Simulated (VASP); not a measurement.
# YS in VASP: further runs

The runs below take YS through electric field gradients, with LDA.

Everything below comes from runs of VASP 6.6.1. Logs are shortened: lines on timing, memory, paths and dates and some standing lists are left out, and cuts for length are marked.

## (1) The cell of the first run

The structure is tetragonal, space group I4/mmm (No. 139). The conventional cell has a = 3.803 Å, b = 3.803 Å, c = 5.487 Å, α = 90.00°, β = 90.00°, γ = 90.00°. Within 3.5 Å of Y (site symmetry 4/mmm) lie 6 S at 2.69 to 2.74 Å. Within 3.5 Å of S (site symmetry 4/mmm) lie 6 Y at 2.69 to 2.74 Å.

## (2) Electric field gradients, LDA (equal xx and yy strain of -2 %)

File INCAR:

```
PREC = Accurate
ENCUT = 400
EDIFF = 1E-8
ISMEAR = -1
SIGMA = 0.01
LREAL = F
LASPH = T
NELM = 120
ALGO = Normal
ISIF = 2
LWAVE = F
LCHARG = F
LEFG = T
NBANDS = 16
GGA_COMPAT = F
```

File KPOINTS:

```
regular mesh
0
Gamma
  8 8 8
```

File POSCAR:

```
YS
1.0
    0.0000000000      2.6887770000      2.7436500000
    2.6887770000      0.0000000000      2.7436500000
    2.6887770000      2.6887770000      0.0000000000
Y S
1 1
Direct
    0.5000000000      0.5000000000      0.5000000000
    0.0000000000      0.0000000000      0.0000000000
```

Potentials or basis: VASP PAW LDA potentials, release 64 (Y_sv, S).

Command:

```
$ cat potpaw_LDA.64/Y_sv/POTCAR potpaw_LDA.64/S/POTCAR > POTCAR
$ mpirun -np 1 vasp_std > vasp.out
```

OUTCAR:

```text
PREC = Accurate
   ENCUT = 400
   EDIFF = 1E-8
   ISMEAR = -1
   LREAL = F
   LASPH = T
   NELM = 120
   ISIF = 2

 ion  position               nearest neighbor table
   1  0.500  0.500  0.500-   2 2.69   2 2.69   2 2.69   2 2.69   2 2.74   2 2.74
   2  0.000  0.000  0.000-   1 2.69   1 2.69   1 2.69   1 2.69   1 2.74   1 2.74

  LATTYP: Found a body centered tetragonal cell.
 ALAT       =     3.8025048996
 C/A-ratio  =     1.4430750636

  Lattice vectors:

 A1 = (  -2.6887770000,   0.0000000000,   2.7436500000)
 A2 = (   2.6887770000,   0.0000000000,   2.7436500000)
 A3 = (   0.0000000000,   2.6887770000,  -2.7436500000)

Analysis of symmetry for initial positions (statically):
=====================================================================
 Subroutine PRICEL returns:
 Original cell was already a primitive cell.

 Routine SETGRP: Setting up the symmetry group for a
 body centered tetragonal supercell.

 Subroutine GETGRP returns: Found 16 space group operations
 (whereof 16 operations were pure point group operations)
 out of a pool of 16 trial point group operations.

The static configuration has the point symmetry D_4h.

Analysis of symmetry for dynamics (positions and initial velocities):
=====================================================================
 Subroutine PRICEL returns:
 Original cell was already a primitive cell.

 Routine SETGRP: Setting up the symmetry group for a
 body centered tetragonal supercell.

 Subroutine GETGRP returns: Found 16 space group operations
 (whereof 16 operations were pure point group operations)
 out of a pool of 16 trial point group operations.

The dynamic configuration has the point symmetry D_4h.

 Subroutine INISYM returns: Found 16 space group operations
 (whereof 16 operations are pure point group operations),
 and found     1 'primitive' translations

----------------------------------------------------------------------------------------

                                     Primitive cell

  volume of cell :      39.6706

  direct lattice vectors                    reciprocal lattice vectors
     0.000000000  2.688777000  2.743650000    -0.185958151  0.185958151  0.182238988
     2.688777000  0.000000000  2.743650000     0.185958151 -0.185958151  0.182238988
     2.688777000  2.688777000  0.000000000     0.185958151  0.185958151 -0.182238988

  length of vectors
     3.841501930  3.841501930  3.802504900     0.319956117  0.319956117  0.319956117

  position of ions in fractional coordinates (direct lattice)
     0.500000000  0.500000000  0.500000000
     0.000000000  0.000000000  0.000000000

  ion indices of the primitive-cell ions
   primitive index   ion index
                 1           1
                 2           2

----------------------------------------------------------------------------------------

 KPOINTS: regular mesh

Automatic generation of k-mesh.
 Grid dimensions read from file:
 generate k-points for:    8    8    8

 Generating k-lattice:

  Cartesian coordinates                     Fractional coordinates (reciprocal lattice)
    -0.023244769  0.023244769  0.022779874     0.125000000  0.000000000  0.000000000
     0.023244769 -0.023244769  0.022779874     0.000000000  0.125000000  0.000000000
     0.023244769  0.023244769 -0.022779874     0.000000000  0.000000000  0.125000000

  Length of vectors
     0.039994515  0.039994515  0.039994515

  Shift w.r.t. Gamma in fractional coordinates (k-lattice)
     0.000000000  0.000000000  0.000000000

 Subroutine IBZKPT returns following result:
 ===========================================

 Found     59 irreducible k-points:

 Following reciprocal coordinates:
            Coordinates               Weight
  0.000000  0.000000  0.000000      1.000000
  0.125000  0.000000  0.000000      8.000000
  0.250000  0.000000  0.000000      8.000000
  0.375000  0.000000  0.000000      8.000000
  0.500000  0.000000  0.000000      4.000000
  0.125000  0.125000  0.000000      2.000000
[... 16 lines left out ...]
  0.250000  0.000000  0.125000     16.000000
  0.375000  0.000000  0.125000     16.000000
 [... further k-points ...]
   k-points           NKPTS =     59   k-points in BZ     NKDIM =     59   number of bands    NBANDS=     16
   number of dos      NEDOS =    301   number of ions     NIONS =      2
   total plane-waves  NPLWV =  21952
   dimension x,y,z NGX =    28 NGY =   28 NGZ =   28
   dimension x,y,z NGXF=    56 NGYF=   56 NGZF=   56
   ions per type =               1   1
   NGX,Y,Z   is equivalent  to a cutoff of  12.12, 12.12, 12.24 a.u.
   NGXF,Y,Z  is equivalent  to a cutoff of  24.23, 24.23, 24.48 a.u.
 SYSTEM =  unknown system
   PREC   = accura    normal or accurate (medium, high low for compatibility)
   ISTART =      0    job   : 0-new  1-cont  2-samecut
   ICHARG =      2    charge: 1-file 2-atom 10-const
   ISPIN  =      1    spin polarized calculation?
   LNONCOLLINEAR =      F non collinear calculations
   LSORBIT =      F    spin-orbit coupling
   LASPH  =      T    aspherical Exc in radial PAW
   ENCUT  =  400.0 eV  29.40 Ry    5.42 a.u.   6.26  6.26  6.20*2*pi/ulx,y,z
   NELM   =    120;   NELMIN=  2; NELMDL= -5     # of ELM steps
   EDIFF  = 0.1E-07   stopping-criterion for ELM
   LREAL  =      F    real-space projection
   EDIFFG = 0.1E-06   stopping-criterion for IOM
   NSW    =      0    number of steps for IOM
   IBRION =     -1    ionic relax: 0-MD 1-quasi-New 2-CG
   NFREE  =      0    steps in history (QN), initial steepest desc. (CG)
   ISIF   =      2    stress and relaxation
   ISYM   =      2    0-nonsym 1-usesym 2-fastsym
   POTIM  = 0.5000    time-step for ionic-motion
   TEBEG  =    0.0;   TEEND  =   0.0 temperature during run
   PSTRESS=    0.0 pullay stress
   NELECT =      17.0000    total number of electrons
   NUPDOWN=      -1.0000    fix difference up-down
   EMIN   =  10.00;   EMAX   =-10.00  energy-range for DOS
   EFERMI =   0.00;   METHOD = LEGACY
   ISMEAR =    -1;   SIGMA  =   0.01  broadening in eV -4-tet -1-fermi 0-gaus
   EFERMI_NEDOS =   21; number of points for ismear=-14 and -15
   IALGO  =     38    algorithm
   IMIX   =      4    mixing-type and parameters
     AMIX     =   0.40;   BMIX     =  1.00
     AMIX_MAG =   1.60;   BMIX_MAG =  1.00
  volume/ion in A,a.u.               =      19.84       133.86
  Fermi-wavevector in a.u.,A,eV,Ry     =   1.234246  2.332387 20.726613  1.523363
  Thomas-Fermi vector in A             =   2.368944
   LORBIT       =      0    0 simple, 1 ext, 2 COOP (PROOUT), +10 PAW based schemes
   GGA     = CA    functional components
   LHFCALC =     F    Hartree Fock is set to
   AEXX    =    0.0000 exact exchange contribution
   IVDW    =     0    specifies the selected vdW correction
   LEPSILON=     F    determine dielectric tensor
   LRPA    =     F    only Hartree local field effects (RPA)
 non-spin polarized calculation
  energy-cutoff  :      400.00
  volume of cell :       39.67
 maximum number of plane-waves:       733
 NGX is ok and might be reduce to    28

 number of electron      16.9999998 magnetization

 Free energy of the ion-electron system (eV)
  ---------------------------------------------------
  ext. energy  EPLUGINS =         0.00000000
  ---------------------------------------------------
  free energy    TOTEN  =       -16.02521129 eV

  energy without entropy =      -16.02460380  energy(sigma->0) =      -16.02490755

 E-fermi :   6.9611     XC(G=0): -10.9674

 val. band max:        6.8932553477   @ k =  -0.3750   0.3750   0.1250
 cond. band min:       6.9668013941   @ k =   0.3750   0.0000   0.1250
 fundamental gap:      0.0735460463
 Fermi energy:         6.9611032419

 k-point     1 :       0.0000    0.0000    0.0000
  band No.  band energies     occupation
      1     -35.9857      2.00000
      2     -16.0487      2.00000
      3     -16.0484      2.00000
      4     -16.0484      2.00000
      5      -8.1548      2.00000
      6       3.6038      2.00000
[... 8 lines left out ...]
     15      13.8923      0.00000
     16      19.9543      0.00000
[... 419 lines left out ...]
 k-point    24 :       0.3750    0.0000    0.1250
  band No.  band energies     occupation
      1     -35.9542      2.00000
      2     -16.4449      2.00000
      3     -16.1091      2.00000
      4     -16.0997      2.00000
      5      -7.0950      2.00000
      6       0.5502      2.00000
[... 8 lines left out ...]
     15      15.0422      0.00000
     16      15.1542      0.00000

 [... further k-points ...]

------------------------ aborting loop because EDIFF is reached ----------------------------------------

  FORCE on cell =-STRESS in cart. coord.  units (eV):
  Direction    XX          YY          ZZ          XY          YZ          ZX
  --------------------------------------------------------------------------------------
  -------------------------------------------------------------------------------------
  Total        0.5338357      0.5338357     -0.7091369      0.0000000      0.0000000      0.0000000
  in kB       21.5600594     21.5600594    -28.6399579      0.0000000      0.0000000      0.0000000
  external PRESSURE =       4.8267203 kB  Pullay stress =       0.0000000 kB

 VOLUME and BASIS-vectors are now :
 -----------------------------------------------------------------------------
  energy-cutoff  :      400.00
  volume of cell :       39.67
      direct lattice vectors                 reciprocal lattice vectors
     0.000000000  2.688777000  2.743650000    -0.185958151  0.185958151  0.182238988
     2.688777000  0.000000000  2.743650000     0.185958151 -0.185958151  0.182238988
     2.688777000  2.688777000  0.000000000     0.185958151  0.185958151 -0.182238988

 POSITION                                       TOTAL-FORCE (eV/Angst)
 -----------------------------------------------------------------------------------
      2.68878      2.68878      2.74365         0.000000      0.000000      0.000000
      0.00000      0.00000      0.00000        -0.000000     -0.000000      0.000000
 -----------------------------------------------------------------------------------
    total drift:                                0.000000      0.000000      0.000000

  FREE ENERGIE OF THE ION-ELECTRON SYSTEM (eV)
  ---------------------------------------------------
  free  energy   TOTEN  =       -16.0252112942 eV

  energy  without entropy=      -16.0246038027  energy(sigma->0) =      -16.02490755

 Electric field gradients (V/A^2)
---------------------------------------------------------------------
 ion       V_xx      V_yy      V_zz      V_xy      V_xz      V_yz
---------------------------------------------------------------------
   1     -11.380   -11.380    22.760     0.000     0.000     0.000
   2      -4.788    -4.788     9.577    -0.000     0.000     0.000
---------------------------------------------------------------------

 Electric field gradients after diagonalization (V/A^2)
 (convention: |V_zz| > |V_xx| > |V_yy|)
----------------------------------------------------------------------
 ion       V_xx      V_yy      V_zz     asymmetry (V_yy - V_xx)/ V_zz
----------------------------------------------------------------------
   1     -11.380   -11.380    22.760       0.000
   2      -4.789    -4.788     9.577       0.000
----------------------------------------------------------------------

           NMR quadrupolar parameters

 Cq : quadrupolar parameter    Cq=e*Q*V_zz/h
 eta: asymmetry parameters     (V_yy - V_xx)/ V_zz
 Q  : nuclear electric quadrupole moment in mb (millibarn)
----------------------------------------------------------------------
 ion       Cq(MHz)       eta       Q (mb)
----------------------------------------------------------------------
   1       0.055       0.000       1.000
   2       0.023       0.000       1.000
----------------------------------------------------------------------
```

It took 40 s on 1 thread of Intel Xeon 8481C, shared host; peak memory 0.17 GiB.

Results:

```
Free energy                             : -16.0252 eV
Pressure                                : 0.5 GPa
Band gap on the k mesh                  : zero (an odd number of electrons rules out a gap without spin polarisation)
Largest electric field gradient by atom : Y +22.8; S +9.6 V/Å²
```

Electric field gradients, principal values (V/Å²):
| atom | least | middle | greatest (by size) |
| --- | --- | --- | --- |
| 1 Y | -11.380 | -11.380 | 22.760 |
| 2 S | -4.788 | -4.789 | 9.577 |

Caveat: the cell differs from its parent crystal (equal xx and yy strain of -2 %); the stress differs along the axes, from -3 to 2 GPa; without QUAD_EFG the Cq values of the log hold for a quadrupole moment of 1 mb, not for the nuclei; an odd number of electrons without spin polarisation forces a metal; a magnetic or distorted state may lie lower.

(Continued in part 2 of 3.)

The gap in the log of VASP goes by the Fermi energy; the results here count the filled bands.